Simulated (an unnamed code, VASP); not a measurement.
# MgO in VASP and in the unnamed code

```xyz
2
Lattice="0.0000 2.1351 2.1351 2.1031 0.0000 2.1351 2.1031 2.1351 0.0000" Properties=species:S:1:pos:R:3 pbc="T T T"
Mg    0.0000    0.0000    0.0000
O     2.1031    2.1351    2.1351
```

Change from the starting cell: strain -0.0150 x Voigt [1, 0, 0, 0, 0, 0], atoms carried along.

Alike in both runs: task single point; functional r2SCAN; k mesh 10 × 10 × 10; occupations gaussian, width 0.05 eV; no spin polarisation.

```csv
,VASP,unnamed code
version,VASP 6.6.1,unnamed code
potentials or method,"VASP PAW PBE potentials, release 64 (Mg_sv, O)","scalar-relativistic, plane waves, PAW"
plane-wave cutoff (eV),920,500
valence electrons in the cell,16,16
```

The unnamed code gave:

* gap on the k mesh at the Fermi level (eV): 5.36
* least direct gap on the mesh (eV): 5.36
* pressure (GPa): -4.9
* traceless stress, the component that is largest in VASP (GPa): 1.86

What did VASP give for the same quantities?

gap on the k mesh at the Fermi level (eV): 5.37; least direct gap on the mesh (eV): 5.37; pressure (GPa): -4.3; traceless stress, the component that is largest in VASP (GPa): 1.84.

VASP's potentials were made for PBE, not for r2SCAN.

How long it took:

- unnamed code: 1.7 s of wall time on 1 thread (processor not recorded), started by `dft run input.yaml --threads 1 --pin off --max-ram 1228MiB --backend cpu --events-out ev --progress --plain --runs-dir out`.

Each time is that of a single run on a host shared with other jobs, which can slow it. A run may also have computed things that aren't shown. The unnamed code was a development build. These times show the scale of the cost.
